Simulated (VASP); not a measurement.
Input of a VASP 6.6.1 run:

INCAR

```
SYSTEM = Ra2Sb
ALGO     = Normal         ! electronic algorithm
EDIFF    = 1E-7           ! SCF threshold, eV
ENCUT    = 520            ! plane-wave cutoff, eV
GGA      = PS             ! functional
ISIF     = 2              ! what is computed and relaxed
ISMEAR   = 0              ! smearing method
LASPH    = .True.         ! aspherical terms in the spheres
LCHARG   = .False.        ! write CHGCAR
LREAL    = .False.        ! projectors in reciprocal space
LWAVE    = .False.        ! write WAVECAR
NBANDS   = 20             ! bands
NELM     = 100            ! most SCF steps
PREC     = Accurate       ! precision mode
SIGMA    = 0.05           ! smearing width, eV
```

Contents of KPOINTS:

```
k-points
0
Gamma
  4 4 4
  0 0 0
```

The input POSCAR:

```
Ra2Sb
1.0
    5.0529519522      0.0000000000      0.0000000000
   -2.5264759761      4.3759847547      0.0000000000
    0.0000000000      0.0000000000      8.4320533763
Ra Sb
2 1
Direct
    0.3333333333      0.6666666667      0.2239726138
    0.6666666667      0.3333333333      0.7760273862
    0.0000000000      0.0000000000      0.0000000000
```

Potentials or basis: VASP PAW PBE potentials, release 64 (Ra_sv, Sb).

The run is started by

```bash
$ cat potpaw_PBE.64/Ra_sv/POTCAR potpaw_PBE.64/Sb/POTCAR > POTCAR
$ mpirun -np 1 vasp_std > vasp.out
```

Problem. Estimate the band gap on the k mesh.

Solution. Zero (an odd number of electrons rules out a gap without spin polarisation).

Problem. Predict the largest force.

Solution. 0.005 eV/Å.

Problem. Predict the pressure.

Solution. 0.1 GPa.

Forces on the atoms (eV/Å):
```
Ra   0.000  0.000  0.005
Ra   0.000  0.000 -0.005
Sb   0.000  0.000  0.000
```

Caveat: the PAW data sets were made with another functional, which shifts forces and pressure a little; spin-orbit coupling is left out, which moves the levels of the heavy elements.

The PBEsol single point behind this (3 atoms in its input) needed 69 s on one MPI rank of AMD EPYC 7R43 (Zen 3). The host was shared, so the time is rough.
